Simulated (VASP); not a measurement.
# ZrSnTe4 (P4/mmm) in VASP: further runs, part 2 of 2

VASP 6.6.1. Earlier steps stand in the parts before.

## Step 3: Single point, PBE

This run uses another cell than the first one, of 35.55 Å³/atom.

File INCAR:

```
ALGO = Normal
EDIFF = 1E-6
ENCUT = 520
GGA = PE
ISIF = 2
ISMEAR = 0
LASPH = T
LCHARG = F
LREAL = F
LWAVE = F
NBANDS = 34
NELM = 80
PREC = Accurate
SIGMA = 0.1
```

File KPOINTS:

```
k-points
0
Gamma
  4 4 4
```

File POSCAR:

```
ZrSnTe4
1.0
    5.8808519055      0.0000000000      0.0000000000
    0.0000000000      5.8808519055      0.0000000000
    0.0000000000      0.0000000000      6.1673267919
Zr Sn Te
1 1 4
Direct
    0.0000000000      0.0000000000      0.5000000000
    0.0000000000      0.0000000000      0.0000000000
    0.0000000000      0.5000000000      0.0000000000
    0.5000000000      0.0000000000      0.0000000000
    0.0000000000      0.5000000000      0.5000000000
    0.5000000000      0.0000000000      0.5000000000
```

Potentials or basis: VASP PAW PBE potentials, release 64 (Zr_sv, Sn_d, Te).

On the command line:

```bash
> cat potpaw_PBE.64/Zr_sv/POTCAR potpaw_PBE.64/Sn_d/POTCAR potpaw_PBE.64/Te/POTCAR > POTCAR
> mpirun -np 1 vasp_std > vasp.out
```

OUTCAR:

```text
EDIFF = 1E-6
   ENCUT = 520
   GGA = PE
   ISIF = 2
   ISMEAR = 0
   LASPH = T
   LREAL = F
   NELM = 80
   PREC = Accurate

 ion  position               nearest neighbor table
   1  0.000  0.000  0.500-   5 2.94   6 2.94   5 2.94   6 2.94   2 3.08   2 3.08
   2  0.000  0.000  0.000-   3 2.94   4 2.94   3 2.94   4 2.94   1 3.08   1 3.08
   3  0.000  0.500  0.000-   2 2.94   2 2.94   5 3.08   5 3.08
   4  0.500  0.000  0.000-   2 2.94   2 2.94   6 3.08   6 3.08
   5  0.000  0.500  0.500-   1 2.94   1 2.94   3 3.08   3 3.08
   6  0.500  0.000  0.500-   1 2.94   1 2.94   4 3.08   4 3.08

  LATTYP: Found a simple tetragonal cell.
 ALAT       =     5.8808519055
 C/A-ratio  =     1.0487131611

  Lattice vectors:

 A1 = (   5.8808519055,   0.0000000000,   0.0000000000)
 A2 = (   0.0000000000,   5.8808519055,   0.0000000000)
 A3 = (   0.0000000000,   0.0000000000,   6.1673267919)

Analysis of symmetry for initial positions (statically):
=====================================================================
 Subroutine PRICEL returns:
 Original cell was already a primitive cell.

[... 174 lines left out ...]
 cond. band min:       4.9938561410   @ k =   0.2500   0.2500   0.2500
 fundamental gap:      0.0214431132
 Fermi energy:         4.9797906953

 k-point     1 :       0.0000    0.0000    0.0000
  band No.  band energies     occupation
      1     -45.1202      2.00000
      2     -23.1331      2.00000
      3     -23.1331      2.00000
      4     -23.0762      2.00000
      5     -16.5001      2.00000
      6     -16.4405      2.00000
[... 655 lines left out ...]
     33       9.4535      0.00000
     34       9.6452      0.00000

------------------------ aborting loop because EDIFF is reached ----------------------------------------

  FORCE on cell =-STRESS in cart. coord.  units (eV):
  Direction    XX          YY          ZZ          XY          YZ          ZX
  --------------------------------------------------------------------------------------
  -------------------------------------------------------------------------------------
  Total        0.1070674      0.1070674      0.1029318      0.0000000      0.0000000     -0.0000000
  in kB        0.8042485      0.8042485      0.7731839      0.0000000      0.0000000     -0.0000000
  external PRESSURE =       0.7938937 kB  Pullay stress =       0.0000000 kB

 VOLUME and BASIS-vectors are now :
 -----------------------------------------------------------------------------
  energy-cutoff  :      520.00
  volume of cell :      213.29
      direct lattice vectors                 reciprocal lattice vectors
     5.880851906  0.000000000  0.000000000     0.170043391  0.000000000  0.000000000
     0.000000000  5.880851906  0.000000000     0.000000000  0.170043391  0.000000000
     0.000000000  0.000000000  6.167326792     0.000000000  0.000000000  0.162144805

 POSITION                                       TOTAL-FORCE (eV/Angst)
 -----------------------------------------------------------------------------------
      0.00000      0.00000      3.08366         0.000000      0.000000      0.000000
      0.00000      0.00000      0.00000         0.000000      0.000000      0.000000
      0.00000      2.94043      0.00000         0.000000      0.000000      0.000000
      2.94043      0.00000      0.00000         0.000000      0.000000      0.000000
      0.00000      2.94043      3.08366         0.000000      0.000000      0.000000
      2.94043      0.00000      3.08366         0.000000      0.000000      0.000000
 -----------------------------------------------------------------------------------
    total drift:                               -0.000000     -0.000000      0.000000

  FREE ENERGIE OF THE ION-ELECTRON SYSTEM (eV)
  ---------------------------------------------------
  free  energy   TOTEN  =       -25.2850504782 eV

  energy  without entropy=      -25.2613399735  energy(sigma->0) =      -25.27319523
```

stdout:

```text
POSCAR found type information on POSCAR ZrSnTe
 POSCAR found :  3 types and       6 ions
 scaLAPACK will be used
 LDA part: xc-table for (Slater+PW92), standard interpolation
 POSCAR, INCAR and KPOINTS ok, starting setup
 FFT: planning ... GRIDC
 FFT: planning ... GRID_SOFT
 FFT: planning ... GRID
 WAVECAR not read
 entering main loop
```

Run time: 1.8 min. Hardware: 1 thread of AMD EPYC 9R14 (Zen 4), shared host; peak memory 0.36 GiB.

Results:

| Property | Result |
| --- | --- |
| Free energy | -25.2851 eV |
| Pressure | 0.1 GPa |
| Band gap on the k mesh | zero (bands 25 and 26 overlap by 1.74 eV) |

Levels at points of the mesh, in eV from the Fermi level:
| k point | band 22 | band 23 | band 24 | band 25 | band 26 | band 27 | band 28 | band 29 |
| --- | --- | --- | --- | --- | --- | --- | --- | --- |
| (0.00, 0.00, 0.00) | -1.55 | -0.13 | -0.13 | -0.04 | 0.19 | 0.19 | 0.40 | 1.16 |
| (0.50, 0.00, 0.00) | -0.73 | -0.49 | -0.33 | -0.26 | -0.09 | 0.80 | 1.34 | 1.58 |
| (0.50, 0.50, 0.00) | -0.93 | -0.80 | 0.18 | 0.81 | 0.81 | 0.95 | 1.07 | 1.07 |
| (0.00, 0.00, 0.50) | -0.92 | -0.90 | -0.90 | -0.84 | -0.84 | -0.47 | -0.01 | 0.62 |
| (0.50, 0.00, 0.50) | -1.64 | -1.49 | -1.31 | -1.23 | -0.67 | 0.07 | 0.63 | 0.65 |
| (0.50, 0.50, 0.50) | -1.24 | -1.22 | -1.22 | -0.11 | -0.01 | 0.27 | 0.27 | 1.20 |

Caveat: spin-orbit coupling is left out, which moves the levels of the heavy elements.

## Step 4: Single point, PBE

This run uses another cell than the first one, of 35.85 Å³/atom.

File INCAR:

```
PREC = Accurate
ENCUT = 520
EDIFF = 1E-6
ISMEAR = 0
SIGMA = 0.1
LREAL = F
LASPH = T
NELM = 80
ALGO = Normal
ISIF = 2
LWAVE = F
LCHARG = F
GGA = PE
NBANDS = 34
```

File KPOINTS:

```
Automatic mesh
0
Gamma
  6 6 6
```

POSCAR, as its differences from that of step 3:

```diff
@@ -2,5 +2,5 @@
 1.0
-    5.8808519055      0.0000000000      0.0000000000
-    0.0000000000      5.8808519055      0.0000000000
-    0.0000000000      0.0000000000      6.1673267919
+    5.9340939486      0.0000000000      0.0000000000
+    0.0000000000      5.9340939486      0.0000000000
+    0.0000000000      0.0000000000      6.1090283341
 Zr Sn Te
```

On the command line:

```bash
> cat potpaw_PBE.64/Zr_sv/POTCAR potpaw_PBE.64/Sn_d/POTCAR potpaw_PBE.64/Te/POTCAR > POTCAR
> mpirun -np 1 vasp_std > vasp.out
```

It took 3.3 min on 1 thread of AMD EPYC 9R14 (Zen 4), shared host; peak memory 0.47 GiB.

It converged, with:

```
Free energy            : -25.1869 eV
Pressure               : 0.0 GPa
Band gap on the k mesh : zero (bands 25 and 26 overlap by 1.69 eV)
```

Stress tensor (GPa, compression positive):
```
 0.02  0.00  0.00
 0.00  0.02  0.00
 0.00  0.00 -0.07
```

Levels at points of the mesh, in eV from the Fermi level:
| k point | band 21 | band 22 | band 23 | band 24 | band 25 | band 26 | band 27 | band 28 | band 29 | band 30 |
| --- | --- | --- | --- | --- | --- | --- | --- | --- | --- | --- |
| (0.00, 0.00, 0.00) | -1.68 | -1.68 | -0.20 | -0.20 | -0.12 | 0.14 | 0.14 | 0.37 | 1.00 | 1.21 |
| (0.50, 0.00, 0.00) | -1.96 | -0.71 | -0.49 | -0.33 | -0.31 | -0.16 | 0.69 | 1.18 | 1.42 | 1.63 |
| (0.50, 0.50, 0.00) | -1.11 | -0.98 | -0.92 | 0.11 | 0.71 | 0.71 | 0.87 | 1.02 | 1.02 | 1.64 |
| (0.00, 0.00, 0.50) | -1.06 | -1.01 | -1.01 | -1.01 | -0.95 | -0.95 | -0.58 | -0.09 | 0.59 | 0.59 |
| (0.50, 0.00, 0.50) | -1.79 | -1.66 | -1.51 | -1.36 | -1.25 | -0.76 | -0.02 | 0.51 | 0.60 | 1.34 |
| (0.50, 0.50, 0.50) | -1.78 | -1.27 | -1.23 | -1.23 | -0.30 | -0.11 | 0.14 | 0.14 | 1.07 | 1.56 |

Caveat: spin-orbit coupling is left out, which moves the levels of the heavy elements.

## Step 5: Relaxation of cell and atoms, PBE

File INCAR:

```
SYSTEM = ZrSnTe4
  PREC = Accurate
  ENCUT = 600
  EDIFF = 1E-6
  ISMEAR = 0
  SIGMA = 0.1
  LREAL = .False.
  LASPH = .True.
  NELM = 60
  ALGO = Normal
  ISIF = 3
  LWAVE = .False.
  LCHARG = .False.
  GGA = PE
  IBRION = 2
  NSW = 90
  EDIFFG = -0.04
```

File KPOINTS:

```
Automatic mesh
0
Gamma
  4 4 4
  0 0 0
```

POSCAR, as its differences from that of step 4:

```diff
@@ -2,5 +2,5 @@
 1.0
-    5.9340939486      0.0000000000      0.0000000000
-    0.0000000000      5.9340939486      0.0000000000
-    0.0000000000      0.0000000000      6.1090283341
+    5.4295954300      0.0000000000      0.0000000000
+    0.0000000000      5.4295954300      0.0000000000
+    0.0000000000      0.0000000000      6.6550819300
 Zr Sn Te
```

On the command line:

```bash
> cat potpaw_PBE.64/Zr_sv/POTCAR potpaw_PBE.64/Sn_d/POTCAR potpaw_PBE.64/Te/POTCAR > POTCAR
> mpirun -np 1 vasp_std > vasp.out
```

It took 9 min on 1 thread of AMD EPYC 9R14 (Zen 4), shared host; peak memory 0.44 GiB.

It converged, with:

* Free energy: -25.2826 eV
* Relaxed volume: 35.58 Å³/atom
* Relaxed cell: a = 5.883 Å, b = 5.883 Å, c = 6.168 Å, α = 90.00°, β = 90.00°, γ = 90.00°
* Space group after relaxing (to 0.1 Å): P4/mmm (No. 123)
* Energy gained by relaxing: 251.1 meV/atom
* Ionic steps: 6
* Pressure after relaxing: 0.1 GPa
* Band gap on the k mesh: zero (bands 25 and 26 overlap by 1.74 eV)

Step by step:
| step | energy change (eV) | largest force (eV/Å) | pressure (GPa) | volume (Å³) |
| --- | --- | --- | --- | --- |
| 1 | 0.0000 | 0.0000 | 7.40 | 196.20 |
| 2 | -1.1283 | 0.0000 | -4.02 | 240.38 |
| 3 | -1.2758 | 0.0000 | -2.43 | 226.71 |
| 4 | -1.4664 | 0.0000 | 0.12 | 215.03 |
| 5 | -1.4937 | 0.0000 | -0.72 | 217.81 |
| 6 | -1.5067 | 0.0000 | 0.05 | 213.45 |

Final structure:
```yaml
crystal:
  lattice:
    - [5.88296, 0.00000, 0.00000]
    - [0.00000, 5.88296, 0.00000]
    - [0.00000, 0.00000, 6.16750]
  atoms:
    - { symbol: Zr, position: [0.00000, 0.00000, 0.50000] }
    - { symbol: Sn, position: [0.00000, 0.00000, 0.00000] }
    - { symbol: Te, position: [0.00000, 0.50000, 0.00000] }
    - { symbol: Te, position: [0.50000, 0.00000, 0.00000] }
    - { symbol: Te, position: [0.00000, 0.50000, 0.50000] }
    - { symbol: Te, position: [0.50000, 0.00000, 0.50000] }
```

Levels at points of the mesh, in eV from the Fermi level:
```tsv
k point	band 21	band 22	band 23	band 24	band 25	band 26	band 27	band 28	band 29	band 30
(0.00, 0.00, 0.00)	-1.54	-1.54	-0.13	-0.13	-0.04	0.19	0.19	0.40	1.16	1.29
(0.50, 0.00, 0.00)	-1.93	-0.72	-0.49	-0.32	-0.26	-0.09	0.80	1.34	1.57	1.68
(0.50, 0.50, 0.00)	-1.16	-0.93	-0.80	0.18	0.81	0.81	0.95	1.07	1.07	1.79
(0.00, 0.00, 0.50)	-1.01	-0.92	-0.90	-0.90	-0.84	-0.84	-0.47	-0.01	0.62	0.62
(0.50, 0.00, 0.50)	-1.68	-1.64	-1.49	-1.31	-1.23	-0.67	0.07	0.63	0.64	1.50
(0.50, 0.50, 0.50)	-1.76	-1.24	-1.21	-1.21	-0.11	-0.01	0.27	0.27	1.19	1.71
```

Caveat: spin-orbit coupling is left out, which moves the levels of the heavy elements.

## Step 6: Summary

| task | cell | k mesh | cutoff (eV) | gap on the mesh (eV) | pressure (GPa) |
| --- | --- | --- | --- | --- | --- |
| single point | a = 5.430, b = 5.430, c = 6.655 Å, 6 atoms | 4 × 4 × 4 | 520 | none | 7.4 |
| single point | a = 5.881, b = 5.881, c = 6.167 Å, 6 atoms | 4 × 4 × 4 | 520 | none | 0.1 |
| single point | a = 5.934, b = 5.934, c = 6.109 Å, 6 atoms | 6 × 6 × 6 | 520 | none | 0.0 |
| relaxation of cell and atoms | relaxed from a = 5.430, b = 5.430, c = 6.655 Å, 6 atoms | 4 × 4 × 4 | 600 | none | 0.1 |

Alike in all rows: level PBE; potentials or basis VASP PAW PBE potentials, release 64 (Zr_sv, Sn_d, Te); no spin polarisation; smearing gaussian 0.1 eV.

Caveats: spin-orbit coupling is left out, which moves the levels of the heavy elements; the stress differs along the axes, from -4 to 13 GPa (at least some runs).

Total energies depend on the potentials used, so only differences within one code and one set of settings carry meaning.

The gap in the log of VASP goes by the Fermi energy; the results here count the filled bands.